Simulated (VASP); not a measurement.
Write the native input for VASP 6.6.1 that does the following.

```yaml
Task: single point
Functional: PBEsol
Potentials_or_basis: VASP PAW PBE potentials, release 64 (Si, O)
Cutoff: 520 eV
k_mesh: 1 × 1 × 1, shifted
Occupations: fermi-dirac, width 0.05 eV
Spin: no spin polarisation
Dipole_correction: no
Further_INCAR_settings: LREAL = Auto; ALGO = Normal; EDIFF = 1e-06; NBANDS = 230; ISYM = 0
```

The structure of Si24O47 (a cell with a defect) lies in POSCAR:

```
Si24O47
1.0
    8.3886930000      0.0000000000      0.0000000000
    0.0000000000      8.3886930000      0.0000000000
    0.0000000000      0.0000000000      8.0356430000
Si O
24 47
Direct
    0.9995000000      0.0008170000      0.9999700000
    0.0006690000      0.9996240000      0.3320440000
    0.0006770000      0.9996440000      0.6678880000
    0.0000970000      0.5001700000      0.9999730000
    0.0005880000      0.5018400000      0.3336050000
    0.0006320000      0.5018040000      0.6663430000
    0.5001220000      0.0002110000      0.9999650000
    0.4985000000      0.9996680000      0.3335950000
    0.4984720000      0.9996980000      0.6663310000
    0.4991940000      0.5011250000      0.9999650000
    0.5035720000      0.4967900000      0.3424280000
    0.5035130000      0.4967730000      0.6575180000
    0.2501950000      0.2503220000      0.1667660000
    0.2495820000      0.2496230000      0.4999630000
    0.2502100000      0.2503220000      0.8332280000
    0.2520250000      0.7482650000      0.1666810000
    0.2485230000      0.7517940000      0.4999610000
    0.2520180000      0.7482900000      0.8332470000
    0.7481740000      0.2521330000      0.1665370000
    0.7550570000      0.2452720000      0.4999480000
    0.7481670000      0.2521350000      0.8333740000
    0.7499790000      0.7500910000      0.1667080000
    0.7506840000      0.7507250000      0.4999840000
    0.7500030000      0.7501230000      0.8331780000
    0.1525540000      0.1538470000      0.9999800000
    0.1524540000      0.1530300000      0.3331790000
    0.1524620000      0.1530680000      0.6667570000
    0.1539990000      0.6522000000      0.9999600000
    0.1519020000      0.6542870000      0.3327900000
    0.1519250000      0.6542920000      0.6671150000
    0.6528320000      0.1531570000      0.0000000000
    0.6508430000      0.1563000000      0.3355510000
    0.6507700000      0.1563920000      0.6643220000
    0.6528350000      0.6538530000      0.9998850000
    0.6546620000      0.6526240000      0.3350280000
    0.6546950000      0.6527540000      0.6649500000
    0.3464670000      0.3474880000      0.0000460000
    0.3475470000      0.3456400000      0.3350020000
    0.3476620000      0.3456600000      0.6649050000
    0.3480780000      0.8463290000      0.9999760000
    0.3459990000      0.8483900000      0.3328060000
    0.3459980000      0.8484100000      0.6671390000
    0.8471570000      0.3474630000      0.9999170000
    0.8439070000      0.3495750000      0.3355900000
    0.8439910000      0.3494870000      0.6643760000
    0.8464510000      0.8477710000      0.9999590000
    0.8472200000      0.8478520000      0.3331790000
    0.8472750000      0.8478830000      0.6667660000
    0.0962940000      0.4029990000      0.1675510000
    0.0964930000      0.4033050000      0.4999710000
    0.0964890000      0.4030380000      0.8323900000
    0.0968920000      0.9033760000      0.1658360000
    0.0966930000      0.9036010000      0.4999640000
    0.0969230000      0.9034020000      0.8341050000
    0.5976510000      0.4030180000      0.1667200000
    0.5973070000      0.4026940000      0.8332010000
    0.5972570000      0.9038340000      0.1675460000
    0.5969960000      0.9037910000      0.4999650000
    0.5972920000      0.9040010000      0.8323920000
    0.4030600000      0.0973760000      0.1664750000
    0.4016550000      0.0960270000      0.4999580000
    0.4030300000      0.0973950000      0.8334750000
    0.4042210000      0.5960950000      0.1690730000
    0.3988750000      0.6014620000      0.4999720000
    0.4042100000      0.5961040000      0.8308740000
    0.9020490000      0.0982710000      0.1674220000
    0.9036510000      0.0966550000      0.4999630000
    0.9020480000      0.0982700000      0.8325110000
    0.9029140000      0.5972840000      0.1664520000
    0.9042650000      0.5986580000      0.4999870000
    0.9029430000      0.5972430000      0.8334630000
```

One way to write it, as run:

INCAR

```
PREC     = Accurate       # precision mode
ENCUT    = 520            # plane-wave cutoff, eV
EDIFF    = 1E-6           # SCF threshold, eV
ISMEAR   = -1             # smearing method
SIGMA    = 0.05           # smearing width, eV
LREAL    = Auto         
LASPH    = T              # aspherical terms in the spheres
NELM     = 80             # most SCF steps
ALGO     = Normal         # electronic algorithm
ISIF     = 2              # what is computed and relaxed
LWAVE    = F              # write WAVECAR
LCHARG   = T              # write CHGCAR
GGA      = PS             # functional
LELF     = T              # ELF
LVHAR    = T            
ISYM     = 0            
NBANDS   = 230            # bands
```

KPOINTS

```
Automatic mesh
0
Gamma
  1 1 1
  0.25 0.25 0.25
```

Potentials or basis: VASP PAW PBE potentials, release 64 (Si, O).

Run with:

```bash
$ cat potpaw_PBE.64/Si/POTCAR potpaw_PBE.64/O/POTCAR > POTCAR
$ mpirun -np 1 vasp_std > vasp.out
```

It gave:

```yaml
Pressure: 0.1 GPa
Largest_force: 0.055 eV/Å
Band_gap_on_the_k_mesh: 4.19 eV
```

Caveat: the PAW data sets were made with another functional, which shifts forces and pressure a little.

Run time: 14 min on 1 thread of Intel(R) Xeon(R) Platinum 8259CL CPU @ 2.50GHz (Skylake/Cascade Lake) (shared host), peak memory 0.71 GiB.
